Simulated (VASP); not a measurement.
A run of VASP 6.6.1:

POSCAR

```
HfAl2Si2
1.0
    0.0000000000      3.8817090000      0.0000000000
    3.8817090000      0.0000000000      0.0000000000
    1.9408540000      1.9408540000     -5.0078190000
Al Si Hf
2 2 1
Direct
    0.7500000000      0.2500000000      0.5000000000
    0.2500000000      0.7500000000      0.5000000000
    0.3750000000      0.3750000000      0.2500000000
    0.6250000000      0.6250000000      0.7500000000
    0.0000000000      0.0000000000      0.0000000000
```

Contents of INCAR.step1:

```
SYSTEM = HfAl2Si2
ALGO     = Normal         ! electronic algorithm
EDIFF    = 1E-6           ! SCF threshold, eV
ENCUT    = 400            ! plane-wave cutoff, eV
GGA      = PE             ! functional
GGA_COMPAT= .FALSE.      
ISIF     = 2              ! what is computed and relaxed
ISMEAR   = 1              ! smearing method
LASPH    = .TRUE.         ! aspherical terms in the spheres
LCHARG   = .TRUE.         ! write CHGCAR
LMAXMIX  = 4              ! l up to which the mixer works
LORBIT   = 11             ! projections on sites
LREAL    = .FALSE.        ! projectors in reciprocal space
LWAVE    = .FALSE.        ! write WAVECAR
NBANDS   = 20             ! bands
NEDOS    = 2001           ! points of the DOS
NELM     = 120            ! most SCF steps
PREC     = Accurate       ! precision mode
SIGMA    = 0.0403         ! smearing width, eV
```

The input KPOINTS.step1:

```
k-points
0
G
  7 7 7
  0 0 0
```

The input INCAR.step2:

```
SYSTEM = HfAl2Si2
ALGO     = Normal         ! electronic algorithm
EDIFF    = 1E-6           ! SCF threshold, eV
ENCUT    = 400            ! plane-wave cutoff, eV
GGA      = PE             ! functional
GGA_COMPAT= .FALSE.      
ICHARG   = 11             ! starting density
ISIF     = 2              ! what is computed and relaxed
ISMEAR   = -5             ! smearing method
LASPH    = .TRUE.         ! aspherical terms in the spheres
LCHARG   = .FALSE.        ! write CHGCAR
LMAXMIX  = 4              ! l up to which the mixer works
LORBIT   = 10             ! projections on sites
LREAL    = .FALSE.        ! projectors in reciprocal space
LWAVE    = .FALSE.        ! write WAVECAR
NEDOS    = 1001           ! points of the DOS
NELM     = 120            ! most SCF steps
PREC     = Accurate       ! precision mode
SIGMA    = 0.0403         ! smearing width, eV
```

Contents of KPOINTS.step2:

```
k-points
0
G
  11 11 11
  0 0 0
```

Potentials or basis: VASP PAW PBE potentials, release 64 (Al, Si, Hf_pv).

The run is started by

```console
$ cat potpaw_PBE.64/Al/POTCAR potpaw_PBE.64/Si/POTCAR potpaw_PBE.64/Hf_pv/POTCAR > POTCAR
$ cp INCAR.step1 INCAR
$ cp KPOINTS.step1 KPOINTS
$ mpirun -np 1 vasp_std > vasp.out
$ cp INCAR.step2 INCAR
$ cp KPOINTS.step2 KPOINTS
$ mpirun -np 1 vasp_std > vasp.out
```

Hardware: 1 thread of Intel Xeon 8481C, with other jobs on the host.

Question: How long does it take, and how much memory?

Answer: It took 77 s on 1 thread of Intel Xeon 8481C (shared host), peak memory 0.25 GiB. Counts: k points 126.
